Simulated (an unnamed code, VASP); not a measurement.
**Two plane-wave programs on Sc**

Contents of POSCAR:

```
Sc
1.0
    5.1600462596      0.0000000000      0.0000000000
   -2.5800231298      4.4687311455      0.0000000000
    0.0000000000      0.0000000000      3.2171507014
Sc
3
Direct
    1.0000000000      1.0000000000      0.0000000000
    0.3333333333      0.6666666667      0.5000000000
    0.6666666667      0.3333333333      0.5000000000
```

The input INCAR.step1:

```
  PREC = Accurate
  ENCUT = 550
  ISMEAR = -1
  SIGMA = 0.1
  LREAL = False
  LASPH = True
  NELM = 120
  NBANDS = 24
  GGA = PE
  ALGO = Normal
  EDIFF = 1E-5
  LWAVE = True
  LCHARG = False
  GGA_COMPAT = False
```

Contents of INCAR.step2:

```
  PREC = Accurate
  ENCUT = 550
  EDIFF = 1E-6
  ISMEAR = -1
  SIGMA = 0.1
  LREAL = False
  LASPH = True
  NELM = 120
  ALGO = Normal
  ISIF = 2
  LWAVE = False
  LCHARG = False
  METAGGA = R2SCAN
  LMIXTAU = True
  NBANDS = 24
  ISTART = 1
  GGA_COMPAT = False
```

File KPOINTS:

```
Automatic mesh
0
Gamma
  8 8 11
```

Input for the unnamed code:

```yaml
crystal:
  lattice:
    - [5.1600462596, 0.0, 0.0]
    - [-2.5800231298, 4.4687311455, 0.0]
    - [0.0, 0.0, 3.2171507014]
  atoms:
    - { symbol: Sc, position: [1.0, 1.0, 0.0] }
    - { symbol: Sc, position: [0.3333333333, 0.6666666667, 0.5] }
    - { symbol: Sc, position: [0.6666666667, 0.3333333333, 0.5] }
hamiltonian:
  xc: r2scan
  pseudopotentials:
    kind: paw
    paw:
      Sc: "pseudopotentials/Sc.paw"
basis:
  ecutwfc: 500
  fft_grid_basis: typed
kpoints:
  mp_grid: { grid: [8, 8, 11], shift: [0, 0, 0] }
magnetization:
  spin_polarized: false
scf:
  occupations: { method: fermi_dirac, width: 0.1 }
  lower_state_search: "off"
output:
  stress: true
```

Alike in both runs: task single point; functional r2SCAN; k mesh 8 × 8 × 11; occupations fermi-dirac, width 0.1 eV; no spin polarisation.

|  | VASP | unnamed code |
| --- | --- | --- |
| version | VASP 6.6.1 | unnamed code |
| potentials or method | VASP PAW PBE potentials, release 64 (Sc_sv) | plane waves (500 eV) with PAW, scalar-relativistic |
| plane-wave cutoff (eV) | 550 | 500 |
| valence electrons in the cell | 33 | 33 |

|  | VASP | unnamed code | unnamed code less VASP |
| --- | --- | --- | --- |
| pressure (GPa) | 0.2 | 0.0 | -0.20 |

VASP's potentials were made for PBE, not for r2SCAN.

Run times:

- unnamed code: 22 s of wall time on 1 thread of an Intel Xeon Platinum 8259CL (Skylake/Cascade Lake), started by `dft run input.yaml --threads 1 --pin off --max-ram 3584MiB --backend cpu --events-out ev --progress --plain --runs-dir out`.

Each run was timed once on a shared host, so it is rough. A run may also have computed things that aren't shown. The unnamed code was a development build.
